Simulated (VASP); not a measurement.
# ScRu3 (P6/mmm) in VASP: single point with PBE

Aim: the single point of ScRu3 with PBE.

All numbers are computed with VASP 6.6.1; they aren't measurements. Logs are shortened: lines on timing, memory, paths and dates and some standing lists are left out, and cuts for length are marked.

### 1 The cell of the first run

It takes space group P6/mmm (No. 191, hexagonal). The conventional cell has a = 4.426 Å, b = 4.426 Å, c = 4.898 Å, α = 90.00°, β = 90.00°, γ = 120.00°. Within 3.2 Å of Sc (site symmetry 6/mmm) lie 2 Ru at 2.45 Å. Within 3.4 Å of Ru (site symmetry -6m2) lie 6 Ru at 2.56 Å. Within 3.2 Å of Ru (site symmetry 6/mmm) lie 2 Sc at 2.45 Å and 6 Ru at 2.56 Å.

The cell was generated, and may not be a known phase.

### 2 Single point, PBE, collinear spin, ferromagnetic start

File INCAR:

```
  PREC = Accurate
  ENCUT = 500
  EDIFF = 1E-6
  ISMEAR = 0
  SIGMA = 0.1
  LREAL = False
  LASPH = True
  NELM = 200
  ALGO = Normal
  ISIF = 2
  LWAVE = False
  LCHARG = False
  ISPIN = 2
  MAGMOM = 0 0.44 0.44 0.23
  LORBIT = 11
  LMAXMIX = 4
  GGA = PE
  NBANDS = 38
  GGA_COMPAT = False
  KPAR = 4
```

File KPOINTS:

```
Automatic mesh
0
Gamma
  12 12 10
```

File POSCAR:

```
ScRu3
1.0
    2.2127911156     -3.8327998672      0.0000000000
    2.2127911156      3.8327998672      0.0000000000
    0.0000000000      0.0000000000      4.8977676191
Sc Ru
1 3
Direct
    0.0000000000      0.0000000000      0.0000000000
    0.3333320548      0.6666679452      0.5000000000
    0.6666679452      0.3333320548      0.5000000000
    0.0000000000      0.0000000000      0.5000000000
```

Potentials or basis: VASP PAW PBE potentials, release 64 (Sc_sv, Ru_pv).

On the command line:

```
$ cat potpaw_PBE.64/Sc_sv/POTCAR potpaw_PBE.64/Ru_pv/POTCAR > POTCAR
$ mpirun -np 4 vasp_std > vasp.out
```

OUTCAR:

```text
PREC = Accurate
   ENCUT = 500
   EDIFF = 1E-6
   ISMEAR = 0
   LREAL = False
   LASPH = True
   NELM = 200
   ISIF = 2
   ISPIN = 2
   LORBIT = 11
   GGA = PE

 ion  position               nearest neighbor table
   1  0.000  0.000  0.000-   4 2.45   4 2.45
   2  0.333  0.667  0.500-   3 2.56   3 2.56   4 2.56   4 2.56   4 2.56   3 2.56
   3  0.667  0.333  0.500-   2 2.56   2 2.56   4 2.56   4 2.56   4 2.56   2 2.56
   4  0.000  0.000  0.500-   1 2.45   1 2.45   3 2.56   2 2.56   3 2.56   2 2.56   3 2.56   2 2.56

  LATTYP: Found a base centered orthorhombic cell.
 ALAT       =     4.4255822312
 B/A-ratio  =     1.7321110159
 C/A-ratio  =     1.1066945236

  Lattice vectors:

 A1 = (   2.2127911156,  -3.8327998672,   0.0000000000)
 A2 = (   2.2127911156,   3.8327998672,   0.0000000000)
 A3 = (   0.0000000000,   0.0000000000,   4.8977676191)

Analysis of symmetry for initial positions (statically):
=====================================================================
 Subroutine PRICEL returns:
 Original cell was already a primitive cell.

 Routine SETGRP: Setting up the symmetry group for a
 base centered orthorhombic supercell.

 Subroutine GETGRP returns: Found  8 space group operations
 (whereof  8 operations were pure point group operations)
 out of a pool of  8 trial point group operations.

The static configuration has the point symmetry D_2h.

Analysis of symmetry for dynamics (positions and initial velocities):
=====================================================================
 Subroutine PRICEL returns:
 Original cell was already a primitive cell.

 Routine SETGRP: Setting up the symmetry group for a
 base centered orthorhombic supercell.

 Subroutine GETGRP returns: Found  8 space group operations
 (whereof  8 operations were pure point group operations)
 out of a pool of  8 trial point group operations.

The dynamic configuration has the point symmetry D_2h.

Analysis of structural, dynamic, and magnetic symmetry:
=====================================================================
 Subroutine PRICEL returns:
 Original cell was already a primitive cell.

 Routine SETGRP: Setting up the symmetry group for a
 base centered orthorhombic supercell.

 Subroutine GETGRP returns: Found  8 space group operations
 (whereof  8 operations were pure point group operations)
 out of a pool of  8 trial point group operations.

The overall configuration has the point symmetry D_2h.

 Subroutine INISYM returns: Found  8 space group operations
 (whereof  8 operations are pure point group operations),
 and found     1 'primitive' translations

----------------------------------------------------------------------------------------

                                     Primitive cell

  volume of cell :      83.0778

  direct lattice vectors                    reciprocal lattice vectors
     2.212791116 -3.832799867  0.000000000     0.225958969 -0.130452937  0.000000000
     2.212791116  3.832799867  0.000000000     0.225958969  0.130452937  0.000000000
     0.000000000  0.000000000  4.897767619     0.000000000  0.000000000  0.204174652

  length of vectors
     4.425697611  4.425697611  4.897767619     0.260912676  0.260912676  0.204174652

  position of ions in fractional coordinates (direct lattice)
     0.000000000  0.000000000  0.000000000
     0.333332055  0.666667945  0.500000000
     0.666667945  0.333332055  0.500000000
     0.000000000  0.000000000  0.500000000

  ion indices of the primitive-cell ions
   primitive index   ion index
                 1           1
                 2           2
                 3           3
                 4           4

----------------------------------------------------------------------------------------

 KPOINTS: Automatic mesh

Automatic generation of k-mesh.
 Grid dimensions read from file:
 generate k-points for:   12   12   10

 Generating k-lattice:

  Cartesian coordinates                     Fractional coordinates (reciprocal lattice)
     0.018829914 -0.010871078  0.000000000     0.083333333 -0.000000000  0.000000000
     0.018829914  0.010871078  0.000000000    -0.000000000  0.083333333  0.000000000
     0.000000000  0.000000000  0.020417465     0.000000000  0.000000000  0.100000000

  Length of vectors
     0.021742723  0.021742723  0.020417465

  Shift w.r.t. Gamma in fractional coordinates (k-lattice)
     0.000000000  0.000000000  0.000000000

 Subroutine IBZKPT returns following result:
 ===========================================

 Found    258 irreducible k-points:

 Following reciprocal coordinates:
            Coordinates               Weight
  0.000000  0.000000  0.000000      1.000000
  0.083333  0.000000  0.000000      4.000000
  0.166667 -0.000000  0.000000      4.000000
  0.250000  0.000000  0.000000      4.000000
  0.333333 -0.000000  0.000000      4.000000
  0.416667  0.000000  0.000000      4.000000
[... 16 lines left out ...]
  0.500000  0.166667  0.000000      4.000000
 -0.416667  0.166667  0.000000      4.000000
 [... further k-points ...]
   k-points           NKPTS =    258   k-points in BZ     NKDIM =    258   number of bands    NBANDS=     38
   number of dos      NEDOS =    301   number of ions     NIONS =      4
   total plane-waves  NPLWV =  36864
   dimension x,y,z NGX =    32 NGY =   32 NGZ =   36
   dimension x,y,z NGXF=    64 NGYF=   64 NGZF=   72
   ions per type =               1   3
   NGX,Y,Z   is equivalent  to a cutoff of  12.02, 12.02, 12.22 a.u.
   NGXF,Y,Z  is equivalent  to a cutoff of  24.04, 24.04, 24.44 a.u.
 SYSTEM =  unknown system
   PREC   = accura    normal or accurate (medium, high low for compatibility)
   ISTART =      0    job   : 0-new  1-cont  2-samecut
   ICHARG =      2    charge: 1-file 2-atom 10-const
   ISPIN  =      2    spin polarized calculation?
   LNONCOLLINEAR =      F non collinear calculations
   LSORBIT =      F    spin-orbit coupling
   LASPH  =      T    aspherical Exc in radial PAW
   ENCUT  =  500.0 eV  36.75 Ry    6.06 a.u.   8.07  8.07  8.93*2*pi/ulx,y,z
   NELM   =    200;   NELMIN=  2; NELMDL= -5     # of ELM steps
   EDIFF  = 0.1E-05   stopping-criterion for ELM
   LREAL  =      F    real-space projection
   EDIFFG = 0.1E-04   stopping-criterion for IOM
   NSW    =      0    number of steps for IOM
   IBRION =     -1    ionic relax: 0-MD 1-quasi-New 2-CG
   NFREE  =      0    steps in history (QN), initial steepest desc. (CG)
   ISIF   =      2    stress and relaxation
   ISYM   =      2    0-nonsym 1-usesym 2-fastsym
   POTIM  = 0.5000    time-step for ionic-motion
   TEBEG  =    0.0;   TEEND  =   0.0 temperature during run
   PSTRESS=    0.0 pullay stress
   NELECT =      53.0000    total number of electrons
   NUPDOWN=      -1.0000    fix difference up-down
   EMIN   =  10.00;   EMAX   =-10.00  energy-range for DOS
   EFERMI =   0.00;   METHOD = LEGACY
   ISMEAR =     0;   SIGMA  =   0.10  broadening in eV -4-tet -1-fermi 0-gaus
   EFERMI_NEDOS =   21; number of points for ismear=-14 and -15
   IALGO  =     38    algorithm
   IMIX   =      4    mixing-type and parameters
     AMIX     =   0.40;   BMIX     =  1.00
     AMIX_MAG =   1.60;   BMIX_MAG =  1.00
  volume/ion in A,a.u.               =      20.77       140.16
  Fermi-wavevector in a.u.,A,eV,Ry     =   1.409306  2.663202 27.023110  1.986143
  Thomas-Fermi vector in A             =   2.531375
   LORBIT       =     11    0 simple, 1 ext, 2 COOP (PROOUT), +10 PAW based schemes
   GGA     = PE    functional components
   LHFCALC =     F    Hartree Fock is set to
   AEXX    =    0.0000 exact exchange contribution
   IVDW    =     0    specifies the selected vdW correction
   LEPSILON=     F    determine dielectric tensor
   LRPA    =     F    only Hartree local field effects (RPA)
 spin polarized calculation
 Gauss-broadening in eV      SIGMA  =   0.10
  energy-cutoff  :      500.00
  volume of cell :       83.08
 maximum number of plane-waves:      2126
   NGX = 17   NGY = 17   NGZ = 17

 number of electron      53.0000016 magnetization       0.0005351

 Free energy of the ion-electron system (eV)
  ---------------------------------------------------
  ext. energy  EPLUGINS =         0.00000000
  ---------------------------------------------------
  free energy    TOTEN  =       -31.43791047 eV

  energy without entropy =      -31.40440459  energy(sigma->0) =      -31.42115753

 E-fermi :   6.3731     XC(G=0): -10.9507

 val. band max:        6.3728114602   @ k =   0.2500   0.2500   0.4000
 cond. band min:       6.3731422188   @ k =  -0.0833   0.0833   0.3000
 fundamental gap:      0.0003307586
 Fermi energy:         6.3731260464

 spin component 1

 k-point     1 :       0.0000    0.0000    0.0000
  band No.  band energies     occupation
      1     -43.5850      1.00000
      2     -36.5413      1.00000
      3     -36.5411      1.00000
      4     -36.5121      1.00000
      5     -36.5120      1.00000
      6     -36.2362      1.00000
[... 30 lines left out ...]
     37      13.9096      0.00000
     38      14.2055      0.00000
[... 941 lines left out ...]
     37      11.3934      0.00000
     38      13.7030      0.00000

 [... further k-points ...]

 spin component 2

 k-point     1 :       0.0000    0.0000    0.0000
  band No.  band energies     occupation
      1     -43.5850      1.00000
      2     -36.5412      1.00000
      3     -36.5410      1.00000
      4     -36.5120      1.00000
      5     -36.5119      1.00000
      6     -36.2361      1.00000
[... 30 lines left out ...]
     37      13.9096      0.00000
     38      14.2055      0.00000
[... 941 lines left out ...]
     37      11.3934      0.00000
     38      13.7031      0.00000

 [... further k-points ...]

------------------------ aborting loop because EDIFF is reached ----------------------------------------

  FORCE on cell =-STRESS in cart. coord.  units (eV):
  Direction    XX          YY          ZZ          XY          YZ          ZX
  --------------------------------------------------------------------------------------
  -------------------------------------------------------------------------------------
  Total        0.0097291      0.0087178      0.1916571     -0.0000000      0.0000000      0.0000000
  in kB        0.1876277      0.1681251      3.6961597     -0.0000000      0.0000000      0.0000000
  external PRESSURE =       1.3506375 kB  Pullay stress =       0.0000000 kB

 VOLUME and BASIS-vectors are now :
 -----------------------------------------------------------------------------
  energy-cutoff  :      500.00
  volume of cell :       83.08
      direct lattice vectors                 reciprocal lattice vectors
     2.212791116 -3.832799867  0.000000000     0.225958969 -0.130452937  0.000000000
     2.212791116  3.832799867  0.000000000     0.225958969  0.130452937  0.000000000
     0.000000000  0.000000000  4.897767619     0.000000000  0.000000000  0.204174652

 POSITION                                       TOTAL-FORCE (eV/Angst)
 -----------------------------------------------------------------------------------
      0.00000      0.00000      0.00000        -0.000000     -0.000000     -0.000000
      2.21279      1.27761      2.44888         0.000000     -0.000050     -0.000000
      2.21279     -1.27761      2.44888         0.000000      0.000050      0.000000
      0.00000      0.00000      2.44888         0.000000     -0.000000     -0.000000
 -----------------------------------------------------------------------------------
    total drift:                                0.000000     -0.000000      0.000000

  FREE ENERGIE OF THE ION-ELECTRON SYSTEM (eV)
  ---------------------------------------------------
  free  energy   TOTEN  =       -31.4379104693 eV

  energy  without entropy=      -31.4044045894  energy(sigma->0) =      -31.42115753

 total charge

# of ion       s       p       d       tot
------------------------------------------
    1        2.201   6.113   1.050   9.364
    2        0.418   6.222   5.954  12.594
    3        0.418   6.222   5.954  12.594
    4        0.492   6.260   6.154  12.906
--------------------------------------------------
tot          3.529  24.817  19.113  47.459

 magnetization (x)

# of ion       s       p       d       tot
------------------------------------------
    1       -0.000  -0.000  -0.000  -0.000
    2        0.000   0.000   0.000   0.000
    3        0.000   0.000   0.000   0.000
    4        0.000  -0.000   0.000   0.000
--------------------------------------------------
tot          0.000   0.000   0.000   0.000
```

It took 6.4 min on 4 MPI ranks of Intel Xeon Platinum 8488C (Sapphire Rapids), shared host; peak memory 1 GiB.

Results:

- Free energy: -31.4379 eV
- Pressure: 0.1 GPa
- Net moment: 0.00 μB per cell
- Valence electrons inside the program's atomic spheres: Sc 9.36; Ru 12.59, 12.91 (each value once)

Stress tensor (GPa, compression positive):
```
0.02 0.00 0.00
0.00 0.02 0.00
0.00 0.00 0.37
```

Levels at points of the mesh, in eV from the Fermi level:
Spin up:
| k point | band 24 | band 25 | band 26 | band 27 | band 28 | band 29 | band 30 | band 31 |
| --- | --- | --- | --- | --- | --- | --- | --- | --- |
| (0.00, 0.00, 0.00) | -2.12 | -1.94 | -1.94 | -0.11 | 0.99 | 0.99 | 1.20 | 1.64 |
| (0.50, 0.00, 0.00) | -1.28 | -0.29 | 0.05 | 0.25 | 1.29 | 1.34 | 2.20 | 2.25 |
| (0.50, 0.50, 0.00) | -1.28 | -0.29 | 0.05 | 0.25 | 1.29 | 1.34 | 2.20 | 2.25 |
| (0.00, 0.00, 0.50) | -2.21 | -1.94 | -1.94 | -0.27 | 0.11 | 1.11 | 1.11 | 1.37 |
| (0.50, 0.00, 0.50) | -0.14 | 0.01 | 0.14 | 0.14 | 0.74 | 0.77 | 1.10 | 1.55 |
| (0.50, 0.50, 0.50) | -0.14 | 0.01 | 0.14 | 0.14 | 0.74 | 0.77 | 1.10 | 1.55 |
Spin down:
```
           k point  band 25  band 26  band 27  band 28  band 29  band 30
(0.00, 0.00, 0.00)    -1.94    -1.94    -0.11     0.99     0.99     1.20
(0.50, 0.00, 0.00)    -0.29     0.05     0.25     1.29     1.34     2.20
(0.50, 0.50, 0.00)    -0.29     0.05     0.25     1.29     1.34     2.20
(0.00, 0.00, 0.50)    -1.94    -1.94    -0.27     0.11     1.11     1.11
(0.50, 0.00, 0.50)     0.01     0.14     0.14     0.74     0.77     1.10
(0.50, 0.50, 0.50)     0.01     0.14     0.14     0.74     0.77     1.10
```
